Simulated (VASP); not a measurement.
**BaF2: relaxation of cell and atoms with PBEsol**

BaF2:

```
Ba F
1.0
     0.00000    3.10005    3.10005
     3.10005    0.00000    3.10005
     3.10005    3.10005    0.00000
Ba F
1 2
Cartesian
  0.0000 0.0000 0.0000
  1.5500 1.5500 1.5500
  4.6501 4.6501 4.6501
```

```json
{
  "Program": "VASP 6.6.1",
  "Task": "relaxation of cell and atoms",
  "Functional": "PBEsol",
  "Potentials or basis": "VASP PAW PBE potentials, release 64 (Ba_sv, F_h)",
  "Cutoff": "1350 eV",
  "k mesh": "6 × 6 × 6",
  "Occupations": "gaussian, width 0.02 eV",
  "Spin": "no spin polarisation",
  "Dipole correction": "no",
  "Further INCAR settings": "ALGO = Normal; EDIFF = 1e-07; IBRION = 2; EDIFFG = -0.005; NSW = 100; ISIF = 3"
}
```

```
Relaxed volume                        : 19.63 Å³/atom
Relaxed cell                          : a = 4.367 Å, b = 4.367 Å, c = 4.367 Å, α = 60.00°, β = 60.00°, γ = 60.00°
Space group after relaxing (to 0.1 Å) : Fm-3m (No. 225)
Energy gained by relaxing             : 0.5 meV/atom
Ionic steps                           : 3
Pressure after relaxing               : 0.0 GPa
Band gap on the k mesh                : 6.70 eV (least direct gap 6.77 eV)
```

The path:
```csv
step,energy change (eV),largest force (eV/Å),pressure (GPa),volume (Å³)
1,0.0000,0.0000,-0.73,59.58
2,-0.0016,0.0000,0.07,58.81
3,-0.0016,0.0000,0.00,58.88
```

Final structure:
```yaml
crystal:
  lattice:
    - [0.00000, 3.08770, 3.08770]
    - [3.08770, 0.00000, 3.08770]
    - [3.08770, 3.08770, 0.00000]
  atoms:
    - { symbol: Ba, position: [0.00000, 0.00000, 0.00000] }
    - { symbol: F, position: [0.25000, 0.25000, 0.25000] }
    - { symbol: F, position: [0.75000, 0.75000, 0.75000] }
```

Levels at points of the mesh, in eV from the valence-band top:
| k point | band 8 | band 9 | band 10 | band 11 | band 12 | band 13 | band 14 | band 15 | band 16 |
| --- | --- | --- | --- | --- | --- | --- | --- | --- | --- |
| (0.00, 0.00, 0.00) | -1.55 | -1.55 | -0.07 | -0.07 | -0.07 | 6.70 | 9.17 | 9.17 | 11.44 |
| (0.50, 0.00, 0.00) | -1.13 | -0.68 | -0.34 | -0.16 | -0.16 | 9.09 | 9.18 | 9.18 | 9.75 |
| (0.50, 0.50, 0.00) | -0.37 | -0.37 | -0.31 | -0.31 | -0.13 | 7.21 | 8.98 | 10.73 | 12.01 |

Wall time 3.3 min on 1 thread of Intel(R) Xeon(R) Platinum 8375C CPU @ 2.90GHz (Ice Lake), with other jobs on the host, peak memory 0.47 GiB.

Caveat: the PAW data sets were made with another functional, which shifts forces and pressure a little; spin-orbit coupling is left out, which moves the levels of the heavy elements. A k mesh can miss the band edges.
